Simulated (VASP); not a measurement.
Crystal: Nb.

```xyz
2
Lattice="2.9398 0.0000 0.0000 -1.4699 2.5459 0.0000 0.0000 0.0000 4.8016" Properties=species:S:1:pos:R:3 pbc="T T T"
Nb    0.0000    1.6973    3.6012
Nb    1.4699    0.8486    1.2004
```

This isn't the form of Nb at room conditions, which is bcc.

| Property | Result |
| --- | --- |
| Program | VASP 6.6.1 |
| Task | relaxation of cell and atoms |
| Functional | PBE |
| Potentials or basis | VASP PAW PBE potentials, release 64 (Nb_sv) |
| Cutoff | 500 eV |
| k mesh | 8 × 8 × 4 |
| Occupations | gaussian, width 0.05 eV |
| Spin | no spin polarisation |

At the start: pressure 6.6 GPa; volume 17.97 Å³/atom.

Q: Where does the relaxation end?

A: Over 13 steps the energy falls by 49.8 meV/atom and the volume is 18.72 Å³/atom (+4.2 %); space group P6_3/mmc (No. 194, to 0.1 Å) before and after.

Step by step:
```csv
step,energy change (eV),largest force (eV/Å),pressure (GPa),volume (Å³)
1,0.0000,0.0000,6.60,35.94
2,0.0187,0.0000,-9.78,39.90
3,-0.0444,0.0000,-1.73,37.65
4,-0.0799,0.0000,-0.72,37.48
5,-0.0263,0.0000,3.91,36.73
6,-0.0960,0.0000,0.30,37.31
7,-0.0985,0.0000,0.70,37.24
8,-0.0839,0.0000,2.20,37.00
9,-0.0990,0.0000,0.87,37.21
10,-0.0990,0.0000,0.96,37.19
11,-0.0962,0.0000,-1.63,37.83
12,-0.0996,0.0000,0.19,37.38
13,-0.0997,0.0000,-0.08,37.43
```

Final structure:
```xyz
2
Lattice="2.8716 0.0000 0.0000 -1.4358 2.4869 0.0000 0.0000 0.0000 5.2416" Properties=species:S:1:pos:R:3 pbc="T T T"
Nb    0.0000    1.6579    3.9312
Nb    1.4358    0.8290    1.3104
```

Timing: the PBE cell relaxation behind this (2 atoms in its input) took 3.1 min of wall time on one MPI rank of Intel Xeon (Emerald Rapids). Launch command: `mpirun -np 1 vasp_std > vasp.out`. The host was shared with other jobs, which can slow a run.
